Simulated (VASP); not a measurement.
A run of VASP 6.6.1 is set up as follows.

The input INCAR:

```
SYSTEM = CmAs
ALGO = Normal
EDIFF = 1E-6
ENCUT = 510
GGA = PE
GGA_COMPAT = .FALSE.
ISIF = 2
ISMEAR = -1
ISPIN = 2
LASPH = .TRUE.
LCHARG = .FALSE.
LMAXMIX = 6
LORBIT = 11
LREAL = .FALSE.
LWAVE = .FALSE.
MAGMOM = 7 -7 0 0
NBANDS = 45
NELM = 200
PREC = Accurate
SIGMA = 0.1
```

KPOINTS

```
Automatic mesh
0
Gamma
  4 4 3
  0.5 0 0.5
```

The input POSCAR:

```
CmAs
1.0
   -2.9007650000     -0.0064360000      2.9343060000
    2.9108890000     -0.0196280000      2.9444300000
   -0.0131920000      6.0028100000     -0.0260640000
Cm As
2 2
Direct
    0.0272120000      0.0155140000      0.5083980000
    0.5223050000      0.5618420000      0.0268670000
    0.0104480000      0.9112090000      0.0003890000
    0.5480640000      0.3724870000      0.4829440000
```

Potentials or basis: VASP PAW PBE potentials, release 64 (Cm, As_d).

Launch:

```sh
$ cat potpaw_PBE.64/Cm/POTCAR potpaw_PBE.64/As_d/POTCAR > POTCAR
$ mpirun -np 1 vasp_std > vasp.out
```

(1) What does it give for the band gap on the k mesh?

(2) Predict the site moments.

## Answers

(1) 0.76 eV (least direct gap 1.05 eV).

(2) Cm +6.67, -6.68; As +0.04, -0.04 μB.

Caveat: the magnetic or orbital state may not be the lowest; spin-orbit coupling is left out, which moves the levels of the heavy elements; a shifted mesh leaves out Γ, where band edges can lie; forces of over 1 eV/Å act on the atoms, so gaps and moduli don't describe the material at rest.

Timing: the PBE single point behind this (4 atoms in its input) took 8.8 min of wall time on one MPI rank of Intel Xeon Platinum 8259CL (Skylake/Cascade Lake). The host was shared, so the time is rough.
